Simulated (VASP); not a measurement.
# BN (P6_3/mmc) in VASP: a series of runs, part 2 of 2

VASP 6.6.1.

### 3 Elastic constants, r2SCAN

This run uses another cell than the first one, of 9.31 Å³/atom.

INCAR

```
SYSTEM = BN
PREC = Accurate
ENCUT = 660
EDIFF = 1E-8
ISMEAR = 0
SIGMA = 0.01
LREAL = .FALSE.
LASPH = .TRUE.
NELM = 120
ALGO = Normal
ISIF = 3
LWAVE = .FALSE.
LCHARG = .TRUE.
METAGGA = R2SCAN
LMIXTAU = .TRUE.
NBANDS = 16
IBRION = 6
NFREE = 2
POTIM = 0.015
NSW = 1
GGA_COMPAT = .FALSE.
KPAR = 4
```

KPOINTS

```
regular mesh
0
G
  10 10 4
  0 0 0
```

POSCAR

```
BN
1.0
    2.5009401976      0.0000000000      0.0000000000
   -1.2504700988      2.1658777445      0.0000000000
    0.0000000000      0.0000000000      6.8720656452
B N
2 2
Direct
    0.3333333333      0.6666666667      0.2500000000
    0.6666666667      0.3333333333      0.7500000000
    0.3333333333      0.6666666667      0.7500000000
    0.6666666667      0.3333333333      0.2500000000
```

Potentials or basis: VASP PAW PBE potentials, release 64 (B, N).

Started as:

```console
$ cat potpaw_PBE.64/B/POTCAR potpaw_PBE.64/N/POTCAR > POTCAR
$ mpirun -np 4 vasp_std > vasp.out
```

OUTCAR:

```text
SYSTEM = BN
   PREC = Accurate
   ENCUT = 660
   EDIFF = 1E-8
   ISMEAR = 0
   LREAL = .FALSE.
   LASPH = .TRUE.
   NELM = 120
   ISIF = 3
   METAGGA = R2SCAN
   IBRION = 6
   NFREE = 2
   POTIM = 0.015
   NSW = 1

 ion  position               nearest neighbor table
   1  0.333  0.667  0.250-   4 1.44   4 1.44   4 1.44
   2  0.667  0.333  0.750-   3 1.44   3 1.44   3 1.44
   3  0.333  0.667  0.750-   2 1.44   2 1.44   2 1.44
   4  0.667  0.333  0.250-   1 1.44   1 1.44   1 1.44

  LATTYP: Found a hexagonal cell.
 ALAT       =     2.5009401976
 C/A-ratio  =     2.7477928708

  Lattice vectors:

 A1 = (   2.5009401976,   0.0000000000,   0.0000000000)
 A2 = (  -1.2504700988,   2.1658777445,   0.0000000000)
 A3 = (   0.0000000000,   0.0000000000,   6.8720656452)

Analysis of symmetry for initial positions (statically):
=====================================================================
 Subroutine PRICEL returns:
 Original cell was already a primitive cell.

 Routine SETGRP: Setting up the symmetry group for a
 hexagonal supercell.

 Subroutine GETGRP returns: Found 24 space group operations
 (whereof 12 operations were pure point group operations)
 out of a pool of 24 trial point group operations.

The static configuration has the point symmetry D_3d.
 The point group associated with its full space group is D_6h.

Analysis of symmetry for dynamics (positions and initial velocities):
[... 862 lines left out ...]
  ---------------------------------------------------
  free  energy   TOTEN  =       -38.5993768852 eV

  energy  without entropy=      -38.5993768852  energy(sigma->0) =      -38.59937689

 INTERNAL STRAIN TENSORS FROM STRAINED CELLS
 ============================================

 INTERNAL STRAIN TENSOR FOR ION    1 for displacements in x,y,z  (eV/Angst):
          X           Y           Z          XY          YZ          ZX
  --------------------------------------------------------------------------------
  x     0.00000    -0.00000    -0.00000   -12.00278     0.00000     0.00000
  y   -12.04416    12.09343    -0.00000     0.00002    -0.00000     0.00000
  z    -0.00000     0.00000     0.00000     0.00000     0.00103     0.00000

 INTERNAL STRAIN TENSORS FROM DISPLACED ATOMS
 ============================================

 INTERNAL STRAIN TENSOR FOR ION    1 for displacements in x,y,z  (eV/Angst):
          X           Y           Z          XY          YZ          ZX
  --------------------------------------------------------------------------------
  x     0.00000     0.00000     0.00000   -12.01748     0.00000     0.00000
  y   -12.01748    12.01748     0.00000     0.00000     0.00000     0.00000
  z     0.00000     0.00000     0.00000     0.00000     0.00000     0.00000

 INTERNAL STRAIN TENSOR FOR ION    4 for displacements in x,y,z  (eV/Angst):
          X           Y           Z          XY          YZ          ZX
  --------------------------------------------------------------------------------
  x     0.00000     0.00000     0.00000    12.15908     0.00000     0.00000
  y    12.15908   -12.15908    -0.00000     0.00000     0.00000     0.00000
  z     0.00000     0.00000    -0.00000     0.00000     0.00000     0.00000

 Eigenvectors and eigenvalues of the dynamical matrix
 ----------------------------------------------------

   1 f  =   40.934176 THz   257.197015 2PiTHz 1365.417149 cm-1   169.290074 meV
             X         Y         Z           dx          dy          dz
     -0.000000  1.443918  1.718016    -0.000000   -0.530989   -0.000000
      1.250470  0.721959  5.154049     0.000000    0.530989    0.000000
     -0.000000  1.443918  5.154049    -0.000000   -0.466958   -0.000000
      1.250470  0.721959  1.718016     0.000000    0.466958    0.000000
[... 71 lines left out ...]
  12 f/i=    0.002995 THz     0.018819 2PiTHz    0.099909 cm-1     0.012387 meV
             X         Y         Z           dx          dy          dz
     -0.000000  1.443918  1.718016     0.000000    0.000000    0.466821
      1.250470  0.721959  5.154049     0.000000    0.000000    0.466821
     -0.000000  1.443918  5.154049     0.000000    0.000000    0.531110
      1.250470  0.721959  1.718016     0.000000    0.000000    0.531110

--------------------------------------------------------------------------------------------------------

 ELASTIC MODULI CONTR FROM IONIC RELAXATION (kBar)
 Direction    XX          YY          ZZ          XY          YZ          ZX
 --------------------------------------------------------------------------------
 XX        -310.1877    310.1877      0.0000     -0.0000      0.0000      0.0000
 YY         310.1877   -310.1877     -0.0000      0.0000      0.0000      0.0000
 ZZ           0.0000     -0.0000     -0.0000      0.0000      0.0000      0.0000
 XY          -0.0000      0.0000      0.0000   -310.1877      0.0000      0.0000
 YZ           0.0000      0.0000      0.0000      0.0000      0.0000      0.0000
 ZX           0.0000      0.0000      0.0000      0.0000      0.0000      0.0000
 --------------------------------------------------------------------------------

 TOTAL ELASTIC MODULI (kBar)
 Direction    XX          YY          ZZ          XY          YZ          ZX
 --------------------------------------------------------------------------------
 XX        8844.9571   1928.8648      6.5234     -0.0000      0.0000      0.0000
 YY        1928.8648   8844.9571      6.5234      0.0000      0.0000      0.0000
 ZZ           6.5234      6.5234    211.2598      0.0000     -0.0000      0.0000
 XY          -0.0000      0.0000      0.0000   3458.0462      0.0000      0.0000
 YZ           0.0000      0.0000     -0.0000      0.0000     36.7571      0.0000
 ZX          -0.0000     -0.0000      0.0000      0.0000      0.0000     36.7590
 --------------------------------------------------------------------------------
```

Run time: 12 min. Hardware: 4 MPI ranks of Intel Xeon 6975P-C (Granite Rapids), shared host; peak memory 0.37 GiB.

Results:

- Voigt bulk modulus: 242 GPa
- Highest phonon frequency at Γ, LO-TO splitting left out: 1365 cm⁻¹

Phonon frequencies in cm⁻¹ (negative: imaginary):
```tsv
q point	frequencies
(0.000, 0.000, 0.000)	0 0 0 41 41 95 774 825 1365 1365 1365 1365
```

Elastic tensor in Voigt notation (GPa, in the Cartesian axes of the cell as first typed):
```
885 194   1   0   0   0
194 885   1   0   0   0
  1   1  21   0   0   0
  0   0   0   4   0   0
  0   0   0   0   4   0
  0   0   0   0   0 346
```

Clamped-ion elastic tensor (GPa):
```
916 163   1   0   0   0
163 916   1   0   0   0
  1   1  21   0   0   0
  0   0   0   4   0   0
  0   0   0   0   4   0
  0   0   0   0   0 377
```

Pressure term: the pressures along x, y and z are 0.69, 0.69 and −0.13 GPa, from the first "in kB" line of OUTCAR. With IBRION = 6, VASP's tables follow a convention in which the nine constants of the upper-left block (C11, C12, …, C33) lack the cell's pressure, while stability, moduli and sound speeds follow from the slopes of stress against strain, which include it. So each of those nine had the mean of the pressures along its two axes added, and the others, such as C44, are unchanged. For a stress that isn't hydrostatic this is approximate, and the constants may still be off by about 0.82 GPa. That makes C11 885 GPa in place of 884. The table in the OUTCAR excerpt is as VASP printed it.

Caveat: the PAW data sets were made with another functional, which shifts forces and pressure a little.

### 4 Elastic constants, r2SCAN

This run uses another cell than the first one, of 8.71 Å³/atom.

INCAR

```
SYSTEM = BN
PREC     = Accurate       ! precision mode
ENCUT    = 660            ! plane-wave cutoff, eV
EDIFF    = 1E-8           ! SCF threshold, eV
ISMEAR   = 0              ! smearing method
SIGMA    = 0.01           ! smearing width, eV
LREAL    = .False.        ! projectors in reciprocal space
LASPH    = .True.         ! aspherical terms in the spheres
NELM     = 120            ! most SCF steps
ALGO     = Normal         ! electronic algorithm
ISIF     = 3              ! what is computed and relaxed
LWAVE    = .False.        ! write WAVECAR
LCHARG   = .True.         ! write CHGCAR
METAGGA  = R2SCAN         ! meta-GGA
LMIXTAU  = .True.       
IBRION   = 6              ! ionic algorithm
NFREE    = 2            
POTIM    = 0.015          ! step
NSW      = 1              ! ionic steps
GGA_COMPAT= .False.      
KPAR     = 4
```

KPOINTS

```
regular mesh
0
Gamma
  10 10 4
  0 0 0
```

POSCAR

```
BN
1.0
    2.4966223845      0.0000000000      0.0000000000
   -1.2483111922      2.1621384086      0.0000000000
    0.0000000000      0.0000000000      6.4552085693
B N
2 2
Direct
    0.3333333333      0.6666666667      0.2500000000
    0.6666666667      0.3333333333      0.7500000000
    0.3333333333      0.6666666667      0.7500000000
    0.6666666667      0.3333333333      0.2500000000
```

Started as:

```console
$ cat potpaw_PBE.64/B/POTCAR potpaw_PBE.64/N/POTCAR > POTCAR
$ mpirun -np 4 vasp_std > vasp.out
```

Run time: 44 min. Hardware: 4 MPI ranks of Oxide Virtual Turin-like, shared host; peak memory 0.29 GiB.

It converged, with:

| Property | Result |
| --- | --- |
| Voigt bulk modulus | 265 GPa |
| Highest phonon frequency at Γ, LO-TO splitting left out | 1375 cm⁻¹ |

Phonon frequencies in cm⁻¹ (negative: imaginary):
| q point | frequencies |
| --- | --- |
| (0.000, 0.000, 0.000) | 0 0 0 56 56 141 758 825 1374 1374 1375 1375 |

Elastic tensor in Voigt notation (GPa, in the Cartesian axes of the cell as first typed):
```
951 213   4   0   0   0
213 951   4   0   0   0
  4   4  44   0   0   0
  0   0   0   7   0   0
  0   0   0   0   7   0
  0   0   0   0   0 369
```

Clamped-ion elastic tensor (GPa):
```
986 177   4   0   0   0
177 986   4   0   0   0
  4   4  44   0   0   0
  0   0   0   7   0   0
  0   0   0   0   7   0
  0   0   0   0   0 405
```

Pressure term: here the pressures along x, y and z are 2.8, 2.8 and 1.9 GPa, so each of the nine constants of the upper-left block (C11, C12, …, C33) had the mean of the pressures along its two axes added. For a stress that isn't hydrostatic this is approximate, and the constants may still be off by about 0.92 GPa. That makes C11 951 GPa in place of 948, and the Voigt bulk modulus 265 GPa in place of 263.

Caveat: the cell is under stress, which shifts elastic constants; the PAW data sets were made with another functional, which shifts forces and pressure a little.
